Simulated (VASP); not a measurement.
**Ga2AsP: single point with LDA**

Ga2AsP:

```xyz
4
Lattice="1.9651 1.1346 6.4173 -1.9651 1.1346 6.4173 0.0000 -2.2691 6.4173" Properties=species:S:1:pos:R:3 pbc="T T T"
Ga    0.0000    0.0000   19.2047
Ga    0.0000    0.0000    9.6739
P     0.0000    0.0000   12.0328
As    0.0000    0.0000    2.4052
```

```yaml
Program: VASP 6.6.1
Task: single point
Functional: LDA
Potentials_or_basis: VASP PAW LDA potentials, release 64 (Ga_d, P, As)
Cutoff: 500 eV
k_mesh: 6 × 6 × 6
Occupations: gaussian, width 0.01 eV
Spin: no spin polarisation
Dipole_correction: no
Further_INCAR_settings: ALGO = Normal; EDIFF = 1e-06; NBANDS = 26
```

| Quantity | Value |
| --- | --- |
| Pressure | -2.3 GPa |
| Largest force | 0.006 eV/Å |
| Band gap on the k mesh | 0.82 eV |

Forces on the atoms (eV/Å):
```
Ga   0.000  0.000 -0.005
Ga   0.000  0.000  0.005
P    0.000  0.000  0.006
As   0.000  0.000 -0.006
```

Stress tensor (GPa, compression positive):
```
-2.28  0.00  0.00
 0.00 -2.28  0.00
 0.00  0.00 -2.38
```

Levels at points of the mesh, in eV from the valence-band top:
```
           k point  band 14  band 15  band 16  band 17  band 18  band 19  band 20  band 21  band 22  band 23
(0.00, 0.00, 0.00)    -1.30    -1.30    -0.10     0.00     0.00     0.82     1.10     3.59     3.59     3.68
(0.50, 0.00, 0.00)    -6.26    -3.42    -3.29    -2.35    -1.91     1.90     2.36     4.59     4.66     6.14
(0.50, 0.50, 0.00)    -6.74    -2.81    -2.78    -1.21    -1.18     1.04     1.33     1.57     4.51     4.55
(0.50, 0.50, 0.50)    -3.99    -1.05    -1.05    -0.46    -0.46     1.33     1.79     4.27     4.27     4.75
```

Wall time 3.8 min on 1 thread of Intel Xeon 8481C, with other jobs on the host, peak memory 0.3 GiB.

A k mesh can miss the band edges.
